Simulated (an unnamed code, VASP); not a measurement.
# ZrC in VASP and in the unnamed code

INCAR

```
PREC     = Accurate       # precision mode
ENCUT    = 600            # plane-wave cutoff, eV
EDIFF    = 1E-7           # SCF threshold, eV
ISMEAR   = -1             # smearing method
SIGMA    = 0.05           # smearing width, eV
LREAL    = False          # projectors in reciprocal space
LASPH    = True           # aspherical terms in the spheres
NELM     = 200            # most SCF steps
ALGO     = Normal         # electronic algorithm
ISIF     = 3              # what is computed and relaxed
LWAVE    = False          # write WAVECAR
LCHARG   = False          # write CHGCAR
LMAXMIX  = 4              # l up to which the mixer works
LDAU     = True           # DFT+U
LDAUTYPE = 2            
LDAUL    = 2 -1           # shell
LDAUU    = 3.5 0          # U, eV
LDAUJ    = 0 0          
LDAUPRINT= 1            
GGA      = PS             # functional
IBRION   = 2              # ionic algorithm
NSW      = 60             # ionic steps
EDIFFG   = -0.01          # ionic threshold
GGA_COMPAT= False        
NELMIN   = 4
```

File KPOINTS:

```
regular mesh
0
Gamma
  10 10 10
```

Contents of POSCAR:

```
ZrC
1.0
    0.0000000000      2.3650000000      2.3650000000
    2.3650000000      0.0000000000      2.3650000000
    2.3650000000      2.3650000000      0.0000000000
Zr C
1 1
Direct
    0.5000000000      0.5000000000      0.5000000000
    0.0000000000      0.0000000000      0.0000000000
```

Contents of input.yaml:

```yaml
crystal:
  lattice:
    - [0.0, 2.365, 2.365]
    - [2.365, 0.0, 2.365]
    - [2.365, 2.365, 0.0]
  atoms:
    - { symbol: Zr, position: [0.5, 0.5, 0.5] }
    - { symbol: C, position: [0.0, 0.0, 0.0] }
hamiltonian:
  xc: pbesol
  pseudopotentials: { kind: paw }
  hubbard: { sites: [{ species: Zr, l: d, u_eff: 3.5 }] }
kpoints:
  mp_grid: { grid: [10, 10, 10] }
scf:
  occupations: { method: fermi_dirac, width: 0.05 }
output:
  forces: true
  stress: true
  write_density: true
  write_potential: true
  elf: true
  volumetric_format: npy
relax:
  f_tol: 0.01
  max_steps: 40
  cell: { stress_tol: 0.05 }
```

Alike in both runs: task relaxation of cell and atoms; functional PBEsol; k mesh 10 × 10 × 10; occupations fermi-dirac, width 0.05 eV; no spin polarisation; Hubbard terms Zr d U = 3.5 eV.

|  | VASP | unnamed code |
| --- | --- | --- |
| version | VASP 6.6.1 | unnamed code |
| potentials or method | VASP PAW PBE potentials, release 64 (Zr_sv, C) | unnamed-code PAW |
| plane-wave cutoff (eV) | 600 | 420 |
| valence electrons in the cell | 16 | 16 |

```tsv
	VASP	unnamed code	unnamed code less VASP
gap on the k mesh at the Fermi level, each at its own relaxed structure (eV)	none	none	-
relaxed volume (Å³/atom)	13.31	13.02	-0.295
relaxed length of the cell vector where the two differ most in proportion (Å)	3.352	3.327	-0.0250
```

VASP's potentials were made for PBE, not for PBEsol. The programs project onto different local orbitals, so the same U acts differently, and such runs can settle in different states. A gap of «none» marks a metal or a gap that the smearing closes.

Noted on the unnamed code's run: the plane-wave basis is chosen anew once the cell has moved, so the energies of steps on either side of that aren't comparable.

Run times:

- unnamed code: 3.9 s of wall time on 2 threads of an Arm Neoverse V2, started by `dft run input.yaml --threads 2 --pin off --max-ram 5120MiB --backend cpu --events-out ev --progress --plain --runs-dir out`.

Each run was timed once on a host shared with other jobs, which can slow it. The unnamed code's time covers its whole relaxation, of 5 steps. The unnamed code was a development build. These times show the scale of the cost.
